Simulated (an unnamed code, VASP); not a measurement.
**One calculation of PbSe, two programs**

```
CELL_PARAMETERS angstrom
5.17413 0.00000 0.00000
-2.58707 4.48093 0.00000
0.00000 0.00000 6.21328
ATOMIC_POSITIONS crystal
Pb 0.33333 0.66667 0.25000
Pb 0.66667 0.33333 0.75000
Se 0.66667 0.33333 0.25000
Se 0.33333 0.66667 0.75000
```

Alike in both runs: task single point; functional HSE06; k mesh 6 × 6 × 2; no spin polarisation.

|  | VASP | unnamed code |
| --- | --- | --- |
| version | VASP 6.6.1 | unnamed code |
| potentials or method | VASP PAW PBE potentials, release 64 (Pb_d, Se) | plane waves, PAW |
| plane-wave cutoff (eV) | 520 | 420 |
| occupations | gaussian, width 0.01 eV | fixed |
| valence electrons in the cell | 40 | 60 |

The unnamed code gave:

```
gap on the k mesh at the Fermi level (eV)                     : 1.67
pressure (GPa)                                                : 0.7
traceless stress, the component that is largest in VASP (GPa) : 2.72
```

Task: What did VASP give for the same quantities?

Result: gap on the k mesh at the Fermi level (eV): 1.69; pressure (GPa): 0.6; traceless stress, the component that is largest in VASP (GPa): 2.67.

VASP's potentials hold 40 valence electrons a cell and the unnamed code's 60, so a difference there can come from the potentials and not from the codes. The unnamed code's warnings: stress exchange threshold loose, stress scf threshold loose.

The k mesh is coarse, so the values compare programs but aren't converged. Neither program's run includes spin-orbit coupling.

How long it took:

|  | VASP | unnamed code |
| --- | --- | --- |
| wall time | not given | 37 s |
| run on | 4 cores (one MPI rank each) | 4 threads |
| processor | Intel Xeon Platinum 8488C (Sapphire Rapids) | Arm Neoverse V1 |
| launch command | `mpirun -np 4 vasp_std > vasp.out` | `dft run input.yaml --threads 4 --pin off --max-ram 3686MiB --backend cpu --events-out ev --progress --plain --runs-dir out` |

Each run was timed once on a host shared with other jobs, which can slow it. A time includes anything else that the run computed. The unnamed code was a development build. These times show the scale of the cost.
